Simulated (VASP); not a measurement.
# Ti in VASP: single point with PBEsol

Aim: the single point of Ti with PBEsol.

Everything below comes from runs of VASP 6.6.1. Logs are shortened: lines on timing, memory, paths and dates and some standing lists are left out, and cuts for length are marked.

### Step 1. The cell of the first run

The cell holds a slab with vacuum, 10 atoms: a = 2.900 Å, b = 4.591 Å, c = 25.885 Å, α = 90.00°, β = 90.00°, γ = 90.00°.

### Step 2. Single point, PBEsol

INCAR

```
PREC = Accurate ; ENCUT = 520
EDIFF = 1E-7 ; ISMEAR = 0
SIGMA = 0.1 ; LREAL = False
LASPH = True ; NELM = 100
ALGO = Normal ; ISIF = 2
LWAVE = False ; LCHARG = True
LDIPOL = True ; IDIPOL = 3
DIPOL = 0.5 0.5 0.500 ; GGA = PS
LELF = True ; LVHAR = True
LVACPOTAV = True ; NBANDS = 71
```

KPOINTS

```
regular mesh
0
Gamma
  12 8 1
```

POSCAR

```
Ti
1.0
    2.9004352002      0.0000000000      0.0000000000
    0.0000000000      4.5909904468      0.0000000000
    0.0000000000      0.0000000000     25.8846857833
Ti
10
Direct
    0.0000000000      0.7500000000      0.2933631521
    0.5000000000      0.2500000000      0.3247563946
    0.5000000000      0.7500000000      0.3861570385
    0.0000000000      0.2500000000      0.4196246879
    0.0000000000      0.7500000000      0.4836450008
    0.5000000000      0.2500000000      0.5163550027
    0.5000000000      0.7500000000      0.5803753188
    0.0000000000      0.2500000000      0.6138429609
    0.0000000000      0.7500000000      0.6752436089
    0.5000000000      0.2500000000      0.7066368347
```

Potentials or basis: VASP PAW PBE potentials, release 64 (Ti_sv).

On the command line:

```bash
> cat potpaw_PBE.64/Ti_sv/POTCAR > POTCAR
> mpirun -np 1 vasp_std > vasp.out
```

OUTCAR:

```text
PREC = Accurate
   ENCUT = 520
   EDIFF = 1E-7
   ISMEAR = 0
   LREAL = False
   LASPH = True
   NELM = 100
   ISIF = 2
   GGA = PS

 ion  position               nearest neighbor table
   1  0.000  0.750  0.293-   3 2.81   3 2.81   2 2.83   2 2.83   2 2.83   2 2.83
   2  0.500  0.250  0.325-   3 2.79   3 2.79   1 2.83   1 2.83   1 2.83   1 2.83   4 2.85   4 2.85

   3  0.500  0.750  0.386-   2 2.79   2 2.79   1 2.81   1 2.81   4 2.85   4 2.85   4 2.85   4 2.85
                             5 2.91   5 2.91
   4  0.000  0.250  0.420-   5 2.83   5 2.83   3 2.85   3 2.85   3 2.85   3 2.85   2 2.85   2 2.85
                             6 2.89   6 2.89
   5  0.000  0.750  0.484-   4 2.83   4 2.83   6 2.84   6 2.84   6 2.84   6 2.84   7 2.89   7 2.89
                             3 2.91   3 2.91
   6  0.500  0.250  0.516-   7 2.83   7 2.83   5 2.84   5 2.84   5 2.84   5 2.84   4 2.89   4 2.89
                             8 2.91   8 2.91
   7  0.500  0.750  0.580-   6 2.83   6 2.83   8 2.85   8 2.85   8 2.85   8 2.85   9 2.85   9 2.85
                             5 2.89   5 2.89
   8  0.000  0.250  0.614-   9 2.79   9 2.79  10 2.81  10 2.81   7 2.85   7 2.85   7 2.85   7 2.85
                             6 2.91   6 2.91
   9  0.000  0.750  0.675-   8 2.79   8 2.79  10 2.83  10 2.83  10 2.83  10 2.83   7 2.85   7 2.85

  10  0.500  0.250  0.707-   8 2.81   8 2.81   9 2.83   9 2.83   9 2.83   9 2.83

  LATTYP: Found a simple orthorhombic cell.
 ALAT       =     2.9004352002
 B/A-ratio  =     1.5828626154
 C/A-ratio  =     8.9244144401

  Lattice vectors:

 A1 = (   2.9004352002,   0.0000000000,   0.0000000000)
 A2 = (   0.0000000000,   4.5909904468,   0.0000000000)
 A3 = (   0.0000000000,   0.0000000000,  25.8846857833)

Analysis of symmetry for initial positions (statically):
=====================================================================
 Subroutine PRICEL returns:
 Original cell was already a primitive cell.

 Routine SETGRP: Setting up the symmetry group for a
 simple orthorhombic supercell.

 Subroutine GETGRP returns: Found  8 space group operations
 (whereof  2 operations were pure point group operations)
 out of a pool of  8 trial point group operations.

The static configuration has the point symmetry C_1h.
 The point group associated with its full space group is D_2h.

Analysis of symmetry for dynamics (positions and initial velocities):
=====================================================================
 Subroutine PRICEL returns:
 Original cell was already a primitive cell.

 Routine SETGRP: Setting up the symmetry group for a
 simple orthorhombic supercell.

 Subroutine GETGRP returns: Found  8 space group operations
 (whereof  2 operations were pure point group operations)
 out of a pool of  8 trial point group operations.

The dynamic configuration has the point symmetry C_1h.
 The point group associated with its full space group is D_2h.

 Subroutine INISYM returns: Found  8 space group operations
 (whereof  2 operations are pure point group operations),
 and found     1 'primitive' translations

----------------------------------------------------------------------------------------

                                     Primitive cell

  volume of cell :     344.6771

  direct lattice vectors                    reciprocal lattice vectors
     2.900435200  0.000000000  0.000000000     0.344775846  0.000000000  0.000000000
     0.000000000  4.590990447  0.000000000     0.000000000  0.217817922  0.000000000
     0.000000000  0.000000000 25.884685783     0.000000000  0.000000000  0.038632882

  length of vectors
     2.900435200  4.590990447 25.884685783     0.344775846  0.217817922  0.038632882

  position of ions in fractional coordinates (direct lattice)
     0.000000000  0.750000000  0.293363152
     0.500000000  0.250000000  0.324756395
     0.500000000  0.750000000  0.386157039
     0.000000000  0.250000000  0.419624688
     0.000000000  0.750000000  0.483645001
     0.500000000  0.250000000  0.516355003
     0.500000000  0.750000000  0.580375319
     0.000000000  0.250000000  0.613842961
     0.000000000  0.750000000  0.675243609
     0.500000000  0.250000000  0.706636835

  ion indices of the primitive-cell ions
   primitive index   ion index
                 1           1
                 2           2
                 3           3
                 4           4
                 5           5
                 6           6
                 7           7
                 8           8
                 9           9
                10          10

----------------------------------------------------------------------------------------

 KPOINTS: regular mesh

Automatic generation of k-mesh.
 Grid dimensions read from file:
 generate k-points for:   12    8    1

 Generating k-lattice:

  Cartesian coordinates                     Fractional coordinates (reciprocal lattice)
     0.028731321  0.000000000  0.000000000     0.083333333  0.000000000  0.000000000
     0.000000000  0.027227240  0.000000000     0.000000000  0.125000000  0.000000000
     0.000000000  0.000000000  0.038632882     0.000000000  0.000000000  1.000000000

  Length of vectors
     0.028731321  0.027227240  0.038632882

  Shift w.r.t. Gamma in fractional coordinates (k-lattice)
     0.000000000  0.000000000  0.000000000

 Subroutine IBZKPT returns following result:
 ===========================================

 Found     35 irreducible k-points:

 Following reciprocal coordinates:
            Coordinates               Weight
  0.000000  0.000000  0.000000      1.000000
  0.083333  0.000000  0.000000      2.000000
  0.166667  0.000000  0.000000      2.000000
  0.250000  0.000000  0.000000      2.000000
  0.333333  0.000000  0.000000      2.000000
  0.416667  0.000000  0.000000      2.000000
[... 16 lines left out ...]
  0.083333  0.375000  0.000000      4.000000
  0.166667  0.375000  0.000000      4.000000
 [... further k-points ...]
   k-points           NKPTS =     35   k-points in BZ     NKDIM =     35   number of bands    NBANDS=     71
   number of dos      NEDOS =    301   number of ions     NIONS =     10
   total plane-waves  NPLWV = 169344
   dimension x,y,z NGX =    24 NGY =   36 NGZ =  196
   dimension x,y,z NGXF=    48 NGYF=   72 NGZF=  392
   ions per type =              10
   NGX,Y,Z   is equivalent  to a cutoff of  13.76, 13.04, 12.59 a.u.
   NGXF,Y,Z  is equivalent  to a cutoff of  27.51, 26.07, 25.18 a.u.
 SYSTEM =  unknown system
   PREC   = accura    normal or accurate (medium, high low for compatibility)
   ISTART =      0    job   : 0-new  1-cont  2-samecut
   ICHARG =      2    charge: 1-file 2-atom 10-const
   ISPIN  =      1    spin polarized calculation?
   LNONCOLLINEAR =      F non collinear calculations
   LSORBIT =      F    spin-orbit coupling
   LASPH  =      T    aspherical Exc in radial PAW
   ENCUT  =  520.0 eV  38.22 Ry    6.18 a.u.   5.39  8.54 48.13*2*pi/ulx,y,z
   NELM   =    100;   NELMIN=  2; NELMDL= -5     # of ELM steps
   EDIFF  = 0.1E-06   stopping-criterion for ELM
   LREAL  =      F    real-space projection
   EDIFFG = 0.1E-05   stopping-criterion for IOM
   NSW    =      0    number of steps for IOM
   IBRION =     -1    ionic relax: 0-MD 1-quasi-New 2-CG
   NFREE  =      0    steps in history (QN), initial steepest desc. (CG)
   ISIF   =      2    stress and relaxation
   ISYM   =      2    0-nonsym 1-usesym 2-fastsym
   POTIM  = 0.5000    time-step for ionic-motion
   TEBEG  =    0.0;   TEEND  =   0.0 temperature during run
   PSTRESS=    0.0 pullay stress
   NELECT =     120.0000    total number of electrons
   NUPDOWN=      -1.0000    fix difference up-down
   EMIN   =  10.00;   EMAX   =-10.00  energy-range for DOS
   EFERMI =   0.00;   METHOD = LEGACY
   ISMEAR =     0;   SIGMA  =   0.10  broadening in eV -4-tet -1-fermi 0-gaus
   EFERMI_NEDOS =   21; number of points for ismear=-14 and -15
   IALGO  =     38    algorithm
   IMIX   =      4    mixing-type and parameters
     AMIX     =   0.40;   BMIX     =  1.00
     AMIX_MAG =   1.60;   BMIX_MAG =  1.00
  volume/ion in A,a.u.               =      34.47       232.60
  Fermi-wavevector in a.u.,A,eV,Ry     =   1.151678  2.176356 18.046256  1.326362
  Thomas-Fermi vector in A             =   2.288334
   LORBIT       =      0    0 simple, 1 ext, 2 COOP (PROOUT), +10 PAW based schemes
   GGA     = PS    functional components
   LHFCALC =     F    Hartree Fock is set to
   AEXX    =    0.0000 exact exchange contribution
   IVDW    =     0    specifies the selected vdW correction
   LEPSILON=     F    determine dielectric tensor
   LRPA    =     F    only Hartree local field effects (RPA)
 non-spin polarized calculation
 Gauss-broadening in eV      SIGMA  =   0.10
  energy-cutoff  :      520.00
  volume of cell :      344.68
 maximum number of plane-waves:      9339
 NGX is ok and might be reduce to    24

 dipolmoment           0.000000      0.000000     -0.000000 electrons x Angstroem

 number of electron     120.0000049 magnetization

 dipolmoment           0.000000      0.000000      0.000000 electrons x Angstroem

 Free energy of the ion-electron system (eV)
  ---------------------------------------------------
  ext. energy  EPLUGINS =         0.00000000
  ---------------------------------------------------
  free energy    TOTEN  =       -79.74495072 eV

  energy without entropy =      -79.65784771  energy(sigma->0) =      -79.70139922

 E-fermi :   2.2463     XC(G=0):  -6.5221

 val. band max:        2.2440328726   @ k =   0.2500   0.2500   0.0000
 cond. band min:       2.2482446453   @ k =   0.0833   0.0000   0.0000
 fundamental gap:      0.0042117727
 Fermi energy:         2.2462715650

 k-point     1 :       0.0000    0.0000    0.0000
  band No.  band energies     occupation
      1     -54.4741      2.00000
      2     -54.4740      2.00000
      3     -54.2985      2.00000
      4     -54.2602      2.00000
      5     -54.2065      2.00000
      6     -54.1691      2.00000
[... 63 lines left out ...]
     70       3.3455      0.00000
     71       3.3585      0.00000
[... 1700 lines left out ...]
     70       3.0128      0.00000
     71       3.0921      0.00000

 [... further k-points ...]

------------------------ aborting loop because EDIFF is reached ----------------------------------------

  FORCE on cell =-STRESS in cart. coord.  units (eV):
  Direction    XX          YY          ZZ          XY          YZ          ZX
  --------------------------------------------------------------------------------------
  -------------------------------------------------------------------------------------
  Total       -3.5919823     -2.4012687     -0.3022742      0.0000000      0.0000000      0.0000000
  in kB      -16.6967642    -11.1619194     -1.4050739      0.0000000      0.0000000      0.0000000
  external PRESSURE =      -9.7545858 kB  Pullay stress =       0.0000000 kB

 VOLUME and BASIS-vectors are now :
 -----------------------------------------------------------------------------
  energy-cutoff  :      520.00
  volume of cell :      344.68
      direct lattice vectors                 reciprocal lattice vectors
     2.900435200  0.000000000  0.000000000     0.344775846  0.000000000  0.000000000
     0.000000000  4.590990447  0.000000000     0.000000000  0.217817922  0.000000000
     0.000000000  0.000000000 25.884685783     0.000000000  0.000000000  0.038632882

 POSITION                                       TOTAL-FORCE (eV/Angst)
 -----------------------------------------------------------------------------------
      0.00000      3.44324      7.59361         0.000000     -0.000000      0.022426
      1.45022      1.14775      8.40622        -0.000000      0.000000      0.011439
      1.45022      3.44324      9.99555         0.000000      0.000000     -0.021562
      0.00000      1.14775     10.86185        -0.000000      0.000000      0.009317
      0.00000      3.44324     12.51900         0.000000     -0.000000     -0.007205
      1.45022      1.14775     13.36569         0.000000      0.000000      0.007205
      1.45022      3.44324     15.02283        -0.000000     -0.000000     -0.009317
      0.00000      1.14775     15.88913         0.000000      0.000000      0.021562
      0.00000      3.44324     17.47847         0.000000     -0.000000     -0.011439
      1.45022      1.14775     18.29107        -0.000000      0.000000     -0.022426
 -----------------------------------------------------------------------------------
    total drift:                                0.000000      0.000000     -0.000027

  FREE ENERGIE OF THE ION-ELECTRON SYSTEM (eV)
  ---------------------------------------------------
  free  energy   TOTEN  =       -79.7449507231 eV

  energy  without entropy=      -79.6578477143  energy(sigma->0) =      -79.70139922

 vacuum level on the upper side and lower side of the slab         6.211         6.211
```

Wall time 68 min (1 thread of Intel Xeon 8259CL, shared host); peak memory 0.76 GiB.

Results:

| Property | Result |
| --- | --- |
| Free energy | -79.7450 eV |
| Largest force | 0.022 eV/Å |
| Band gap on the k mesh | zero (bands 60 and 61 overlap by 0.50 eV) |

Forces on the atoms (eV/Å):
```
Ti   0.000  0.000  0.022
Ti   0.000  0.000  0.011
Ti   0.000  0.000 -0.022
Ti   0.000  0.000  0.009
Ti   0.000  0.000 -0.007
Ti   0.000  0.000  0.007
Ti   0.000  0.000 -0.009
Ti   0.000  0.000  0.022
Ti   0.000  0.000 -0.011
Ti   0.000  0.000 -0.022
```

Levels at points of the mesh, in eV from the Fermi level:
```csv
k point,band 56,band 57,band 58,band 59,band 60,band 61,band 62,band 63,band 64,band 65
"(0.00, 0.00, 0.00)",-0.45,-0.13,0.07,0.13,0.33,0.51,0.63,0.65,0.67,0.78
"(0.50, 0.00, 0.00)",-1.01,-0.81,-0.81,-0.77,-0.77,0.30,0.30,0.41,0.41,0.47
"(0.00, 0.50, 0.00)",-0.62,-0.26,-0.26,0.10,0.10,0.22,0.22,0.37,0.37,0.64
"(0.50, 0.50, 0.00)",-0.71,-0.62,-0.62,-0.37,-0.37,0.13,0.13,0.25,0.25,0.69
```

Caveat: the PAW data sets were made with another functional, which shifts forces and pressure a little.
